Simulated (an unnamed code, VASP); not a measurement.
## One calculation of CaO, two programs

Contents of INCAR:

```
SYSTEM = CaO
PREC = Accurate
ENCUT = 520
EDIFF = 1E-7
ISMEAR = 1
SIGMA = 0.15
LREAL = .FALSE.
LASPH = .TRUE.
NELM = 100
ALGO = Normal
ISIF = 2
LWAVE = .FALSE.
LCHARG = .FALSE.
GGA = PE
NBANDS = 15
```

Contents of KPOINTS:

```
regular mesh
0
G
  9 9 9
  0 0 0
```

Contents of POSCAR:

```
CaO
1.0
    0.0000000000      2.4490000000      2.4490000000
    2.4490000000      0.0000000000      2.4490000000
    2.4490000000      2.4490000000      0.0000000000
Ca O
1 1
Direct
    0.0000000000      0.0000000000      0.0000000000
    0.5000000000      0.5000000000      0.5000000000
```

Input for the unnamed code:

```yaml
crystal:
  lattice:
    - [0.0, 2.449, 2.449]
    - [2.449, 0.0, 2.449]
    - [2.449, 2.449, 0.0]
  atoms:
    - { symbol: Ca, position: [0.0, 0.0, 0.0] }
    - { symbol: O, position: [0.5, 0.5, 0.5] }
kpoints:
  mp_grid: { grid: [9, 9, 9] }
scf:
  occupations: { method: cold, width: 0.15 }
hamiltonian:
  xc: pbe
  pseudopotentials: { kind: all_electron, lapw: { basis_error: 0.00025 } }
output:
  forces: true
  stress: true
  eigenvalues: true
```

Alike in both runs: task single point; functional PBE; k mesh 9 × 9 × 9; no spin polarisation.

|  | VASP | unnamed code |
| --- | --- | --- |
| version | VASP 6.6.1 | unnamed code |
| potentials or method | VASP PAW PBE potentials, release 64 (Ca_sv, O), cutoff 520 eV | all-electron LAPW, scalar-relativistic |
| occupations | methfessel-paxton of order 1, width 0.15 eV | cold, width 0.15 eV |

|  | VASP | unnamed code | unnamed code less VASP |
| --- | --- | --- | --- |
| gap on the k mesh at the Fermi level (eV) | 3.70 | 3.71 | +0.013 |
| pressure (GPa) | -3.5 | -4.0 | -0.45 |

The unnamed code ran all-electron here, and VASP with PAW potentials.

Run times:

- unnamed code: 6.7 s of wall time on 1 thread of an Arm Neoverse V1, started by `dft run input.yaml --threads 1 --pin off --max-ram 2048MiB --backend cpu --events-out ev --progress --plain --runs-dir out`.

Each time is that of a single run on a shared host, so it is rough. A time includes anything else that the run computed. The unnamed code was a development build. These times show the scale of the cost.
